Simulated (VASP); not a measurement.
GaSb, 2 atoms in the cell. It takes space group F-43m (No. 216, cubic). The conventional cell has a = 6.155 Å, b = 6.155 Å, c = 6.155 Å, α = 90.00°, β = 90.00°, γ = 90.00°. Ga (site symmetry -43m) has 4 Sb at 2.67 Å within 3.5 Å. Within 3.5 Å of Sb (site symmetry -43m) lie 4 Ga at 2.67 Å. 

| Item | Value |
| --- | --- |
| Program | VASP 6.6.1 |
| Task | single point |
| Functional | PBEsol |
| Potentials or basis | VASP PAW PBE potentials, release 64 (Ga_d, Sb) |
| Cutoff | 500 eV |
| k mesh | 6 × 6 × 6 |
| Occupations | gaussian, width 0.05 eV |
| Spin | no spin polarisation |
| Dipole correction | no |
| Further INCAR settings | ALGO = Normal; EDIFF = 1e-06; NBANDS = 16 |

Potentials or basis: VASP PAW PBE potentials, release 64 (Ga_d, Sb).

Run with:

```console
$ cat potpaw_PBE.64/Ga_d/POTCAR potpaw_PBE.64/Sb/POTCAR > POTCAR
$ mpirun -np 1 vasp_std > vasp.out
```

Hardware: 1 thread of Intel Xeon 8481C, with other jobs on the host.

Task: Estimate the wall time of this run.

Result: It took 9.3 s on 1 thread of Intel Xeon 8481C, with other jobs on the host, peak memory 0.18 GiB. Counts: scf iterations 12, k points 16.
